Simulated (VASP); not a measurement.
Write the native input for VASP 6.6.1 that does the following.

- Task: relaxation of shape and atoms at fixed volume
- Functional: PBE
- Potentials or basis: VASP PAW PBE potentials, release 64 (Nd_3, Y_sv, Cl), 4f in core
- Cutoff: 500 eV
- k mesh: 12 × 12 × 4
- Occupations: gaussian, width 0.1 eV
- Spin: no spin polarisation
- Dipole correction: no
- Mended: yes
- Further INCAR settings: ALGO = Normal; EDIFF = 1e-07; IBRION = 2; EDIFFG = -0.01; NSW = 50; ISIF = 4

The structure of Nd2Y2Cl lies in POSCAR:

```
Nd2Y2Cl
1.0
    3.6726972051      0.0000000000      0.0000000000
   -1.8363486026      3.1806490801      0.0000000000
    0.0000000000      0.0000000000     12.9250969363
Nd Y Cl
2 2 1
Direct
    0.3333333333      0.6666666667      0.8272577247
    0.6666666667      0.3333333333      0.1727422753
    0.3333333333      0.6666666667      0.3906480186
    0.6666666667      0.3333333333      0.6093519814
    0.0000000000      0.0000000000      0.0000000000
```

One way to write it, as run:

INCAR

```
PREC = Accurate ; ENCUT = 500
EDIFF = 1E-7 ; ISMEAR = 0
SIGMA = 0.1 ; LREAL = F
LASPH = T ; NELM = 200
ALGO = Normal ; ISIF = 4
LWAVE = F ; LCHARG = F
GGA = PE ; IBRION = 2
NSW = 50 ; EDIFFG = -0.01
GGA_COMPAT = F ; NELMIN = 4
LMAXMIX = 6
```

KPOINTS

```
Automatic mesh
0
Gamma
  12 12 4
```

Potentials or basis: VASP PAW PBE potentials, release 64 (Nd_3, Y_sv, Cl), 4f in core.

Run with:

```bash
$ cat potpaw_PBE.64/Nd_3/POTCAR potpaw_PBE.64/Y_sv/POTCAR potpaw_PBE.64/Cl/POTCAR > POTCAR
$ mpirun -np 1 vasp_std > vasp.out
```

It gave:

```yaml
Energy_gained_by_relaxing: 0.1 meV/atom
Ionic_steps: 3
Pressure_after_relaxing: 1.3 GPa
Largest_force_after_relaxing: 0.008 eV/Å
Band_gap_on_the_k_mesh: zero (an odd number of electrons rules out a gap without spin polarisation)
```

Caveat: spin-orbit coupling is left out, which moves the levels of the heavy elements; the 4f electrons are frozen in the core, so they carry no moment and show no levels; an odd number of electrons without spin polarisation forces a metal; a magnetic or distorted state may lie lower; the run has no spin polarisation.

Wall time 12 min on 1 thread of Intel(R) Xeon(R) Platinum 8259CL CPU @ 2.50GHz (Skylake/Cascade Lake) (shared host), peak memory 0.48 GiB.
